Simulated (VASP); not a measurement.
Wanted: the native input for a VASP 6.6.1 run.

```
Task                   : single point
Functional             : PBEsol
Potentials or basis    : VASP PAW PBE potentials, release 64 (Ge_d)
Cutoff                 : 500 eV
k mesh                 : 6 × 6 × 6
Occupations            : fermi-dirac, width 0.05 eV
Spin                   : no spin polarisation
Dipole correction      : no
Further INCAR settings : ALGO = Normal; EDIFF = 1e-06; NBANDS = 21
```

The structure of Ge lies in POSCAR:

```
Ge
1.0
    0.0000000000      2.7440427000      2.8289100000
    2.7440427000      0.0000000000      2.8289100000
    2.7440427000      2.7440427000      0.0000000000
Ge
2
Direct
    0.0000000000      0.0000000000      0.0000000000
    0.2500000000      0.2500000000      0.2500000000
```

The input as run:

INCAR

```
  PREC = Accurate
  ENCUT = 500
  EDIFF = 1E-6
  ISMEAR = -1
  SIGMA = 0.05
  LREAL = False
  LASPH = True
  NELM = 120
  ALGO = Normal
  ISIF = 2
  LWAVE = False
  LCHARG = False
  GGA = PS
  NBANDS = 21
  GGA_COMPAT = False
```

KPOINTS

```
regular mesh
0
Gamma
  6 6 6
```

Potentials or basis: VASP PAW PBE potentials, release 64 (Ge_d).

Command:

```bash
$ cat potpaw_PBE.64/Ge_d/POTCAR > POTCAR
$ mpirun -np 1 vasp_std > vasp.out
```

It gave:

```yaml
Pressure: 5.3 GPa
Band_gap_on_the_k_mesh: 0.21 eV (least direct gap 0.47 eV)
```

Caveat: the cell stands under pressure; the PAW data sets were made with another functional, which shifts forces and pressure a little.

It took 24 s on 1 thread of Intel(R) Xeon(R) Processor (Emerald Rapids), with other jobs on the host, peak memory 0.16 GiB.
